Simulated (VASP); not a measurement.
# NaF in VASP: further runs, part 2 of 2

VASP 6.6.1. The steps go on from the part before.

### Step 3. Single point, PBEsol (atom 1 moved by [0.01, 0.01, 0.01] A)

INCAR

```
SYSTEM = NaF
  PREC = Accurate
  ENCUT = 520
  EDIFF = 1E-7
  ISMEAR = 0
  SIGMA = 0.01
  LREAL = .False.
  LASPH = .True.
  NELM = 60
  ALGO = Normal
  ISIF = 2
  LWAVE = .False.
  LCHARG = .False.
  GGA = PS
  NBANDS = 14
```

KPOINTS

```
regular mesh
0
Gamma
  10 10 10
  0 0 0
```

POSCAR

```
NaF
1.0
    0.0000000000      2.3150981336      2.3150981336
    2.3150981336      0.0000000000      2.3150981336
    2.3150981336      2.3150981336      0.0000000000
Na F
1 1
Direct
    0.0021597357      0.0021597357      0.0021597357
    0.5000000000      0.5000000000      0.5000000000
```

Potentials or basis: VASP PAW PBE potentials, release 64 (Na_pv, F).

The run is started by

```
$ cat potpaw_PBE.64/Na_pv/POTCAR potpaw_PBE.64/F/POTCAR > POTCAR
$ mpirun -np 1 vasp_std > vasp.out
```

OUTCAR:

```text
SYSTEM = NaF
   PREC = Accurate
   ENCUT = 520
   EDIFF = 1E-7
   ISMEAR = 0
   LREAL = .False.
   LASPH = .True.
   NELM = 60
   ISIF = 2
   GGA = PS

 ion  position               nearest neighbor table
   1  0.002  0.002  0.002-   2 2.31   2 2.31   2 2.31   2 2.33   2 2.33   2 2.33
   2  0.500  0.500  0.500-   1 2.31   1 2.31   1 2.31   1 2.33   1 2.33   1 2.33

  LATTYP: Found a face centered cubic cell.
 ALAT       =     4.6301962672

  Lattice vectors:

 A1 = (   0.0000000000,   2.3150981336,   2.3150981336)
 A2 = (   2.3150981336,   0.0000000000,   2.3150981336)
[... 594 lines left out ...]

  FORCE on cell =-STRESS in cart. coord.  units (eV):
  Direction    XX          YY          ZZ          XY          YZ          ZX
  --------------------------------------------------------------------------------------
  -------------------------------------------------------------------------------------
  Total       -0.0046986     -0.0046986     -0.0046986     -0.0004232     -0.0004232     -0.0004232
  in kB       -0.3033495     -0.3033495     -0.3033495     -0.0273245     -0.0273245     -0.0273245
  external PRESSURE =      -0.3033495 kB  Pullay stress =       0.0000000 kB

 VOLUME and BASIS-vectors are now :
 -----------------------------------------------------------------------------
  energy-cutoff  :      520.00
  volume of cell :       24.82
      direct lattice vectors                 reciprocal lattice vectors
     0.000000000  2.315098134  2.315098134    -0.215973566  0.215973566  0.215973566
     2.315098134  0.000000000  2.315098134     0.215973566 -0.215973566  0.215973566
     2.315098134  2.315098134  0.000000000     0.215973566  0.215973566 -0.215973566

 POSITION                                       TOTAL-FORCE (eV/Angst)
 -----------------------------------------------------------------------------------
      0.01000      0.01000      0.01000        -0.022823     -0.022823     -0.022823
      2.31510      2.31510      2.31510         0.022823      0.022823      0.022823
 -----------------------------------------------------------------------------------
    total drift:                                0.000011      0.000011      0.000010

  FREE ENERGIE OF THE ION-ELECTRON SYSTEM (eV)
  ---------------------------------------------------
  free  energy   TOTEN  =        -8.7683970344 eV

  energy  without entropy=       -8.7683970344  energy(sigma->0) =       -8.76839703
```

OSZICAR:

```text
N       E                     dE             d eps       ncg     rms          rms(c)
DAV:   1     0.103756435795E+03    0.10376E+03   -0.76181E+03  3338   0.122E+03
DAV:   2    -0.430601331527E+01   -0.10806E+03   -0.10044E+03  3566   0.336E+02
DAV:   3    -0.949826237359E+01   -0.51922E+01   -0.51813E+01  4022   0.671E+01
DAV:   4    -0.953794751065E+01   -0.39685E-01   -0.39683E-01  3644   0.637E+00
DAV:   5    -0.953835303024E+01   -0.40552E-03   -0.40552E-03  4040   0.638E-01    0.491E+00
DAV:   6    -0.878374367753E+01    0.75461E+00   -0.26024E+00  3854   0.145E+01    0.180E+00
DAV:   7    -0.876922959196E+01    0.14514E-01   -0.28734E-02  3392   0.208E+00    0.103E+00
DAV:   8    -0.876802857091E+01    0.12010E-02   -0.25452E-02  3518   0.343E+00    0.150E-01
DAV:   9    -0.876851355108E+01   -0.48498E-03   -0.41596E-03  4142   0.623E-01    0.117E-01
DAV:  10    -0.876839397860E+01    0.11957E-03   -0.94810E-04  3728   0.356E-01    0.136E-02
DAV:  11    -0.876839669420E+01   -0.27156E-05   -0.42034E-05  3764   0.136E-01    0.695E-03
DAV:  12    -0.876839700524E+01   -0.31104E-06   -0.57616E-06  3892   0.310E-02    0.284E-03
DAV:  13    -0.876839703435E+01   -0.29114E-07   -0.86080E-07  3698   0.862E-03
   1 F= -.87683970E+01 E0= -.87683970E+01  d E =-.577203E-64
```

stdout:

```text
POSCAR found type information on POSCAR NaF
 POSCAR found :  2 types and       2 ions
 scaLAPACK will be used
 -----------------------------------------------------------------------------
|                                                                             |
|                                                                             |
|     You enforced a specific xc type in the INCAR file but a different       |
|     I HOPE YOU KNOW WHAT YOU ARE DOING!                                     |
|                                                                             |
 -----------------------------------------------------------------------------

 LDA part: xc-table for (Slater+PW92), standard interpolation
 POSCAR, INCAR and KPOINTS ok, starting setup
 FFT: planning ... GRIDC
 FFT: planning ... GRID_SOFT
 FFT: planning ... GRID
 WAVECAR not read
 entering main loop
```

Run time: 18 s. Hardware: 1 thread of Intel Xeon 8481C, shared host; peak memory 0.15 GiB.

What came out:

| Item | Value |
| --- | --- |
| Free energy | -8.7684 eV |
| Pressure | 0.0 GPa |
| Largest force | 0.040 eV/Å |
| Band gap on the k mesh | 6.17 eV |

Forces on the atoms (eV/Å):
```
Na  -0.023 -0.023 -0.023
F    0.023  0.023  0.023
```

Caveat: the cell differs from its parent crystal (atom 1 moved by [0.01, 0.01, 0.01] A); the PAW data sets were made with another functional, which shifts forces and pressure a little. A k mesh can miss the band edges.

### Step 4. Single point, PBEsol (atom 1 moved by [-0.01, -0.01, -0.01] A)

INCAR

```
PREC = Accurate
ENCUT = 520
EDIFF = 1E-6
ISMEAR = 0
SIGMA = 0.01
LREAL = F
LASPH = T
NELM = 100
ALGO = Normal
ISIF = 2
LWAVE = F
LCHARG = T
GGA = PS
LELF = T
LVHAR = T
NBANDS = 14
```

KPOINTS

```
Automatic mesh
0
Gamma
  10 10 10
```

Edit POSCAR of step 3 so:

```diff
@@ -8,3 +8,3 @@
 Direct
-    0.0021597357      0.0021597357      0.0021597357
+   -0.0021597357     -0.0021597357     -0.0021597357
     0.5000000000      0.5000000000      0.5000000000
```

Potentials or basis: VASP PAW PBE potentials, release 64 (Na_pv, F).

The run is started by

```
$ cat potpaw_PBE.64/Na_pv/POTCAR potpaw_PBE.64/F/POTCAR > POTCAR
$ mpirun -np 1 vasp_std > vasp.out
```

OUTCAR:

```text
PREC = Accurate
   ENCUT = 520
   EDIFF = 1E-6
   ISMEAR = 0
   LREAL = F
   LASPH = T
   NELM = 100
   ISIF = 2
   GGA = PS

 ion  position               nearest neighbor table
   1  0.998  0.998  0.998-   2 2.31   2 2.31   2 2.31   2 2.33   2 2.33   2 2.33
   2  0.500  0.500  0.500-   1 2.31   1 2.31   1 2.31   1 2.33   1 2.33   1 2.33

  LATTYP: Found a face centered cubic cell.
 ALAT       =     4.6301962672

  Lattice vectors:

 A1 = (   0.0000000000,   2.3150981336,   2.3150981336)
 A2 = (   2.3150981336,   0.0000000000,   2.3150981336)
 A3 = (   2.3150981336,   2.3150981336,   0.0000000000)

Analysis of symmetry for initial positions (statically):
=====================================================================
 Subroutine PRICEL returns:
 Original cell was already a primitive cell.

 Routine SETGRP: Setting up the symmetry group for a
 face centered cubic supercell.

 Subroutine GETGRP returns: Found  6 space group operations
 (whereof  6 operations were pure point group operations)
 out of a pool of 48 trial point group operations.

The static configuration has the point symmetry C_3v.

Analysis of symmetry for dynamics (positions and initial velocities):
=====================================================================
 Subroutine PRICEL returns:
 Original cell was already a primitive cell.

 Routine SETGRP: Setting up the symmetry group for a
 face centered cubic supercell.

 Subroutine GETGRP returns: Found  6 space group operations
 (whereof  6 operations were pure point group operations)
 out of a pool of 48 trial point group operations.

The dynamic configuration has the point symmetry C_3v.

 Subroutine INISYM returns: Found  6 space group operations
 (whereof  6 operations are pure point group operations),
 and found     1 'primitive' translations

----------------------------------------------------------------------------------------

                                     Primitive cell

  volume of cell :      24.8164

[... 117 lines left out ...]
   LEPSILON=     F    determine dielectric tensor
   LRPA    =     F    only Hartree local field effects (RPA)
 non-spin polarized calculation
 Gauss-broadening in eV      SIGMA  =   0.01
  energy-cutoff  :      520.00
  volume of cell :       24.82
 maximum number of plane-waves:       692
   NGX = 13   NGY = 13   NGZ = 13

 number of electron      13.9999985 magnetization

 Free energy of the ion-electron system (eV)
  ---------------------------------------------------
  ext. energy  EPLUGINS =         0.00000000
  ---------------------------------------------------
  free energy    TOTEN  =        -8.76839700 eV

  energy without entropy =       -8.76839700  energy(sigma->0) =       -8.76839700

 E-fermi :  -2.0492     XC(G=0):  -9.3463

 val. band max:       -2.1656736173   @ k =   0.0000   0.0000   0.0000
 cond. band min:       4.0075649353   @ k =   0.0000   0.0000   0.0000
 fundamental gap:      6.1732385525
 Fermi energy:        -2.0492080627

 k-point     1 :       0.0000    0.0000    0.0000
  band No.  band energies     occupation
      1     -21.2275      2.00000
      2     -20.9277      2.00000
      3     -20.9277      2.00000
      4     -20.9269      2.00000
      5      -2.1658      2.00000
      6      -2.1658      2.00000
      7      -2.1657      2.00000
      8       4.0076      0.00000
      9      16.6946      0.00000
     10      16.6946      0.00000
     11      16.6958      0.00000
     12      19.3816      0.00000
     13      21.7726      0.00000
     14      21.7726      0.00000
[... 377 lines left out ...]
      1     -21.7924      2.00000
      2     -20.9503      2.00000
      3     -20.9444      2.00000
      4     -20.2135      2.00000
      5      -3.7113      2.00000
      6      -2.5050      2.00000
      7      -2.4399      2.00000
      8       8.5822      0.00000
      9      10.3373      0.00000
     10      16.7923      0.00000
     11      17.7442      0.00000
     12      19.7056      0.00000
     13      21.1567      0.00000
     14      22.8232      0.00000

 [... further k-points ...]

------------------------ aborting loop because EDIFF is reached ----------------------------------------

  FORCE on cell =-STRESS in cart. coord.  units (eV):
  Direction    XX          YY          ZZ          XY          YZ          ZX
  --------------------------------------------------------------------------------------
  -------------------------------------------------------------------------------------
  Total       -0.0170519     -0.0170519     -0.0170519     -0.0004228     -0.0004228     -0.0004228
  in kB       -1.1008961     -1.1008961     -1.1008961     -0.0272978     -0.0272978     -0.0272978
  external PRESSURE =      -1.1008961 kB  Pullay stress =       0.0000000 kB

 VOLUME and BASIS-vectors are now :
 -----------------------------------------------------------------------------
  energy-cutoff  :      520.00
  volume of cell :       24.82
      direct lattice vectors                 reciprocal lattice vectors
     0.000000000  2.315098134  2.315098134    -0.215973566  0.215973566  0.215973566
     2.315098134  0.000000000  2.315098134     0.215973566 -0.215973566  0.215973566
     2.315098134  2.315098134  0.000000000     0.215973566  0.215973566 -0.215973566

 POSITION                                       TOTAL-FORCE (eV/Angst)
 -----------------------------------------------------------------------------------
      4.62020      4.62020      4.62020         0.022826      0.022826      0.022826
      2.31510      2.31510      2.31510        -0.022826     -0.022826     -0.022826
 -----------------------------------------------------------------------------------
    total drift:                                0.000031      0.000031      0.000031

  FREE ENERGIE OF THE ION-ELECTRON SYSTEM (eV)
  ---------------------------------------------------
  free  energy   TOTEN  =        -8.7683970047 eV

  energy  without entropy=       -8.7683970047  energy(sigma->0) =       -8.76839700
```

OSZICAR:

```text
N       E                     dE             d eps       ncg     rms          rms(c)
DAV:   1     0.105673736965E+03    0.10567E+03   -0.76003E+03  3284   0.122E+03
DAV:   2    -0.411934340925E+01   -0.10979E+03   -0.10183E+03  3572   0.338E+02
DAV:   3    -0.949749715293E+01   -0.53782E+01   -0.53667E+01  4034   0.683E+01
DAV:   4    -0.953795469290E+01   -0.40458E-01   -0.40456E-01  3596   0.642E+00
DAV:   5    -0.953835317594E+01   -0.39848E-03   -0.39848E-03  4088   0.639E-01    0.491E+00
DAV:   6    -0.878375490370E+01    0.75460E+00   -0.26021E+00  3830   0.145E+01    0.181E+00
DAV:   7    -0.876923194032E+01    0.14523E-01   -0.28634E-02  3398   0.208E+00    0.103E+00
DAV:   8    -0.876802789179E+01    0.12040E-02   -0.25446E-02  3494   0.343E+00    0.150E-01
DAV:   9    -0.876851126367E+01   -0.48337E-03   -0.41352E-03  4166   0.622E-01    0.116E-01
DAV:  10    -0.876839394660E+01    0.11732E-03   -0.93834E-04  3746   0.353E-01    0.136E-02
DAV:  11    -0.876839669393E+01   -0.27473E-05   -0.41854E-05  3770   0.135E-01    0.692E-03
DAV:  12    -0.876839700474E+01   -0.31081E-06   -0.56997E-06  3872   0.308E-02
   1 F= -.87683970E+01 E0= -.87683970E+01  d E =-.178611E-63
```

stdout:

```text
POSCAR found type information on POSCAR NaF
 POSCAR found :  2 types and       2 ions
 scaLAPACK will be used
 -----------------------------------------------------------------------------
|                                                                             |
|                                                                             |
|     You enforced a specific xc type in the INCAR file but a different       |
|     I HOPE YOU KNOW WHAT YOU ARE DOING!                                     |
|                                                                             |
 -----------------------------------------------------------------------------

 LDA part: xc-table for (Slater+PW92), standard interpolation
 POSCAR, INCAR and KPOINTS ok, starting setup
 FFT: planning ... GRIDC
 FFT: planning ... GRID_SOFT
 FFT: planning ... GRID
 WAVECAR not read
 entering main loop
```

Run time: 23 s. Hardware: 1 thread of Intel Xeon 8481C, shared host; peak memory 0.15 GiB.

What came out:

* Free energy: -8.7684 eV
* Pressure: -0.1 GPa
* Largest force: 0.040 eV/Å
* Band gap on the k mesh: 6.17 eV

Forces in eV/Å, atoms in the order of the input:
```
Na   0.023  0.023  0.023
F   -0.023 -0.023 -0.023
```

Levels at points of the mesh, in eV from the valence-band top:
| k point | band 4 | band 5 | band 6 | band 7 | band 8 | band 9 | band 10 | band 11 |
| --- | --- | --- | --- | --- | --- | --- | --- | --- |
| (0.00, 0.00, 0.00) | -18.76 | 0.00 | 0.00 | 0.00 | 6.17 | 18.86 | 18.86 | 18.86 |
| (0.50, 0.00, 0.00) | -18.01 | -1.62 | -0.26 | -0.26 | 10.62 | 12.35 | 20.01 | 20.01 |
| (0.50, 0.50, 0.50) | -18.01 | -1.62 | -0.26 | -0.26 | 10.62 | 12.36 | 20.01 | 20.01 |
| (0.50, 0.50, 0.00) | -18.79 | -1.30 | -0.41 | -0.41 | 13.00 | 13.10 | 13.55 | 19.67 |

Caveat: the cell differs from its parent crystal (atom 1 moved by [-0.01, -0.01, -0.01] A); the PAW data sets were made with another functional, which shifts forces and pressure a little. A k mesh can miss the band edges.

### Step 5. Relaxation of the atoms, PBEsol (equal xy, yz and zx engineering shears of -0.5 %)

INCAR

```
SYSTEM = NaF
ALGO = Normal
EDIFF = 1E-6
EDIFFG = -0.002
ENCUT = 520
GGA = PS
IBRION = 2
ISIF = 2
ISMEAR = 0
LASPH = .True.
LCHARG = .False.
LREAL = .False.
LWAVE = .False.
NELM = 60
NSW = 50
PREC = Accurate
SIGMA = 0.01
```

KPOINTS

```
k-points
0
Gamma
  10 10 10
  0 0 0
```

POSCAR

```
NaF
1.0
   -0.0115754907      2.3093103883      2.3093103883
    2.3093103883     -0.0115754907      2.3093103883
    2.3093103883      2.3093103883     -0.0115754907
Na F
1 1
Direct
    0.0000000000      0.0000000000      0.0000000000
    0.5000000000      0.5000000000      0.5000000000
```

The run is started by

```
$ cat potpaw_PBE.64/Na_pv/POTCAR potpaw_PBE.64/F/POTCAR > POTCAR
$ mpirun -np 1 vasp_std > vasp.out
```

Run time: 16 s. Hardware: 1 thread of Intel Xeon 8481C, shared host; peak memory 0.15 GiB.

The run converged. Its results:

```
Free energy             : -8.7686 eV
Pressure after relaxing : -0.1 GPa
Band gap on the k mesh  : 6.16 eV
```

Stress tensor (GPa, compression positive):
```
-0.11  0.13  0.13
 0.13 -0.11  0.13
 0.13  0.13 -0.11
```

Final structure:
```yaml
crystal:
  lattice:
    - [-0.01158, 2.30931, 2.30931]
    - [2.30931, -0.01158, 2.30931]
    - [2.30931, 2.30931, -0.01158]
  atoms:
    - { symbol: Na, position: [0.00000, 0.00000, 0.00000] }
    - { symbol: F, position: [0.50000, 0.50000, 0.50000] }
```

Levels at points of the mesh, in eV from the valence-band top:
```
           k point  band 4  band 5  band 6  band 7  band 8  band 9  band 10  band 11
(0.00, 0.00, 0.00)  -18.78   -0.02   -0.02    0.00    6.16   18.78    18.78    18.97
(0.50, 0.00, 0.00)  -18.02   -1.64   -0.28   -0.26   10.61   12.32    19.97    20.07
(0.50, 0.50, 0.00)  -18.81   -1.32   -0.44   -0.41   12.98   13.09    13.54    19.60
(0.50, 0.50, 0.50)  -18.03   -1.63   -0.29   -0.29   10.61   12.40    19.91    19.91
```

Caveat: the cell differs from its parent crystal (equal xy, yz and zx engineering shears of -0.5 %); the PAW data sets were made with another functional, which shifts forces and pressure a little. A k mesh can miss the band edges.

### Step 6. Overview

| task | cell | gap on the mesh (eV) | pressure (GPa) |
| --- | --- | --- | --- |
| single point | a = 3.282 Å, angles 59.7°, 2 atoms, atomic positions A | 6.17 | 0.0 |
| single point | a = 3.274 Å, angles 60.0°, 2 atoms, atomic positions B | 6.17 | -0.1 |
| relaxation of the atoms | atoms relaxed from a = 3.266 Å, angles 60.3°, 2 atoms, atomic positions A | 6.16 | -0.1 |

Alike in all rows: level PBEsol; potentials or basis VASP PAW PBE potentials, release 64 (Na_pv, F); no spin polarisation; k mesh 10 × 10 × 10; cutoff (eV) 520; smearing gaussian 0.01 eV.

Caveats: the PAW data sets were made with another functional, which shifts forces and pressure a little.

Total energies depend on the potentials used, so only differences within one code and one set of settings carry meaning.
